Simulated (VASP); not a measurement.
A run of VASP 6.6.1 is set up as follows.

File INCAR:

```
PREC     = Accurate       # precision mode
ENCUT    = 600            # plane-wave cutoff, eV
EDIFF    = 1E-6           # SCF threshold, eV
ISMEAR   = 0              # smearing method
SIGMA    = 0.1            # smearing width, eV
LREAL    = F              # projectors in reciprocal space
LASPH    = T              # aspherical terms in the spheres
NELM     = 120            # most SCF steps
ALGO     = Normal         # electronic algorithm
ISIF     = 2              # what is computed and relaxed
LWAVE    = F              # write WAVECAR
LCHARG   = F              # write CHGCAR
GGA      = PS             # functional
NBANDS   = 10             # bands
GGA_COMPAT= F
```

KPOINTS

```
Automatic mesh
0
Gamma
  22 22 22
```

Contents of POSCAR:

```
Fe
1.0
   -1.3441233039      1.3441233039      1.3441233039
    1.3441233039     -1.3441233039      1.3441233039
    1.3441233039      1.3441233039     -1.3441233039
Fe
1
Direct
    0.0000000000      0.0000000000      0.0000000000
```

Potentials or basis: VASP PAW PBE potentials, release 64 (Fe).

Run with:

```sh
$ cat potpaw_PBE.64/Fe/POTCAR > POTCAR
$ mpirun -np 1 vasp_std > vasp.out
```

(1) What does it give for the pressure?

(2) Estimate the band gap on the k mesh.

## Answers

(1) 11.9 GPa.

(2) zero (bands 4 and 5 overlap by 2.37 eV).

Caveat: the cell stands under pressure; the PAW data sets were made with another functional, which shifts forces and pressure a little; the run has no spin polarisation.

Run time: the PBEsol single point behind this took 25 s of wall time on one MPI rank of Intel Xeon 8481C. The host was shared with other jobs, which can slow a run.
